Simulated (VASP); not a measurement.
Write the native input for VASP 6.6.1 that does the following.

```yaml
Task: single point
Functional: PBEsol
Potentials_or_basis: VASP PAW PBE potentials, release 64 (Zr_sv, O)
Cutoff: 600 eV
k_mesh: 8 × 8 × 8
Occupations: gaussian, width 0.05 eV
Spin: no spin polarisation
Dipole_correction: no
Further_INCAR_settings: ALGO = Normal; EDIFF = 1e-06; NBANDS = 19
```

The structure of ZrO2 lies in POSCAR:

```
ZrO2
1.0
   -0.2048114869      2.4995655410      2.4995655410
    2.4995655410     -0.2048114869      2.4995655410
    2.4995655410      2.4995655410     -0.2048114869
Zr O
1 2
Direct
    0.0000000000      0.0000000000      0.0000000000
    0.2562776951      0.2562776951      0.2562776951
    0.7437223049      0.7437223049      0.7437223049
```

These files were run (other wordings do the same):

INCAR

```
SYSTEM = ZrO2
ALGO = Normal
EDIFF = 1E-6
ENCUT = 600
GGA = PS
GGA_COMPAT = .FALSE.
ISIF = 2
ISMEAR = 0
LASPH = .TRUE.
LCHARG = .FALSE.
LREAL = .FALSE.
LWAVE = .FALSE.
NBANDS = 19
NELM = 120
PREC = Accurate
SIGMA = 0.05
```

KPOINTS

```
k-points
0
G
  8 8 8
  0 0 0
```

Potentials or basis: VASP PAW PBE potentials, release 64 (Zr_sv, O).

Command:

```console
$ cat potpaw_PBE.64/Zr_sv/POTCAR potpaw_PBE.64/O/POTCAR > POTCAR
$ mpirun -np 1 vasp_std > vasp.out
```

It gave:

- Pressure: -15.1 GPa
- Largest force: 0.022 eV/Å
- Band gap on the k mesh: 3.20 eV, indirect (least direct gap 3.58 eV)

Caveat: the PAW data sets were made with another functional, which shifts forces and pressure a little.

Run time: 19 s on 1 thread of Intel(R) Xeon(R) 6975P-C (Granite Rapids), on a shared host, peak memory 0.17 GiB.
